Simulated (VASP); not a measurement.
LaFeAsH: single point with PBE+U

Crystal: LaFeAsH.

```xyz
8
Lattice="3.8532 0.0000 0.0000 0.0000 3.8532 0.0000 0.0000 0.0000 8.3464" Properties=species:S:1:pos:R:3 pbc="T T T"
La    1.9266    0.0000    1.1814
La    0.0000    1.9266    7.1651
Fe    0.0000    0.0000    4.1732
Fe    1.9266    1.9266    4.1732
As    1.9266    0.0000    5.4352
As    0.0000    1.9266    2.9112
H     0.0000    0.0000    0.0000
H     1.9266    1.9266    0.0000
```

```json
{"Program": "VASP 6.6.1", "Task": "single point", "Functional": "PBE", "Potentials or basis": "VASP PAW PBE potentials, release 64 (La, Fe, As, H)", "Cutoff": "600 eV", "k mesh": "6 × 6 × 2", "Occupations": "gaussian, width 0.1 eV", "Spin": "collinear spin, ferromagnetic start", "Starting moments": "[0.0, 0.0, 4.0, 4.0, 0.0, 0.0, 0.0, 0.0] μB", "Hubbard terms": "Fe d U = 5.3 eV"}
```

```yaml
Pressure: 18.8 GPa
Largest_force: 4.605 eV/Å
Net_moment: 5.89 μB per cell
Site_moments: La +0.02; Fe +3.03; As -0.04; H +0.00 μB
Valence_electrons_inside_the_program's_atomic_spheres: La 8.63; Fe 7.44; As 2.97; H 0.60
```

Forces on the atoms (eV/Å):
```
La   0.000  0.000  2.934
La   0.000  0.000 -2.934
Fe   0.000  0.000  0.000
Fe   0.000  0.000  0.000
As   0.000  0.000  4.605
As   0.000  0.000 -4.605
H    0.000  0.000  0.000
H    0.000  0.000  0.000
```

Stress tensor (GPa, compression positive):
```
21.48  0.00  0.00
 0.00 21.48  0.00
 0.00  0.00 13.44
```

Levels at points of the mesh, in eV from the Fermi level:
Spin up:
| k point | band 24 | band 25 | band 26 | band 27 | band 28 | band 29 | band 30 | band 31 | band 32 | band 33 |
| --- | --- | --- | --- | --- | --- | --- | --- | --- | --- | --- |
| (0.00, 0.00, 0.00) | -2.59 | -2.59 | -2.53 | -0.47 | 0.27 | 0.27 | 0.90 | 0.96 | 0.96 | 1.33 |
| (0.50, 0.00, 0.00) | -4.02 | -1.08 | -1.08 | -0.85 | -0.85 | 0.09 | 0.09 | 0.62 | 0.62 | 1.37 |
| (0.50, 0.50, 0.00) | -3.84 | -3.25 | -3.25 | -2.82 | -2.82 | -0.21 | -0.21 | 1.55 | 1.55 | 1.55 |
| (0.00, 0.00, 0.50) | -2.54 | -2.54 | -0.33 | -0.29 | 0.13 | 0.13 | 0.27 | 0.79 | 1.08 | 1.08 |
| (0.50, 0.00, 0.50) | -4.30 | -1.16 | -1.16 | -0.98 | -0.98 | 0.86 | 0.86 | 0.90 | 0.90 | 1.29 |
| (0.50, 0.50, 0.50) | -4.17 | -2.96 | -2.96 | -2.69 | -2.69 | 0.56 | 0.56 | 1.54 | 1.54 | 1.60 |
Spin down:
| k point | band 19 | band 20 | band 21 | band 22 | band 23 | band 24 | band 25 | band 26 |
| --- | --- | --- | --- | --- | --- | --- | --- | --- |
| (0.00, 0.00, 0.00) | -2.16 | -2.12 | -2.04 | -1.33 | -0.34 | 0.84 | 0.84 | 1.24 |
| (0.50, 0.00, 0.00) | -1.35 | -1.35 | -0.66 | -0.66 | -0.29 | -0.29 | 0.70 | 0.70 |
| (0.50, 0.50, 0.00) | -2.58 | -2.58 | -1.75 | -1.75 | 1.00 | 1.00 | 1.05 | 1.05 |
| (0.00, 0.00, 0.50) | -2.44 | -2.21 | -2.12 | -0.01 | 0.20 | 0.65 | 0.89 | 0.92 |
| (0.50, 0.00, 0.50) | -1.32 | -1.32 | -0.49 | -0.49 | 0.10 | 0.10 | 0.35 | 0.35 |
| (0.50, 0.50, 0.50) | -2.64 | -2.64 | -0.88 | -0.88 | 0.58 | 0.58 | 0.96 | 0.96 |

Eigenvalues of the final occupation matrices:
```csv
site,spin,trace,eigenvalues
site 3 d,1,4.72,0.94 0.94 0.94 0.94 0.96
site 3 d,2,1.73,0.16 0.19 0.19 0.42 0.79
site 4 d,1,4.72,0.94 0.94 0.94 0.94 0.96
site 4 d,2,1.73,0.16 0.19 0.19 0.42 0.79
```

Run time: 7.8 min on 1 thread of Intel(R) Xeon(R) Processor (Emerald Rapids) (shared host), peak memory 0.46 GiB.

Caveat: the k points lie up to 0.38 Å⁻¹ apart; spin-orbit coupling is left out, which moves the levels of the heavy elements; the run started ferromagnetic, and an antiferromagnetic order may lie lower in energy; the U is typed as a test and isn't derived for this compound; forces of over 1 eV/Å act on the atoms, so gaps and moduli don't describe the material at rest. The state reached can hang on the start; a lower one may exist.
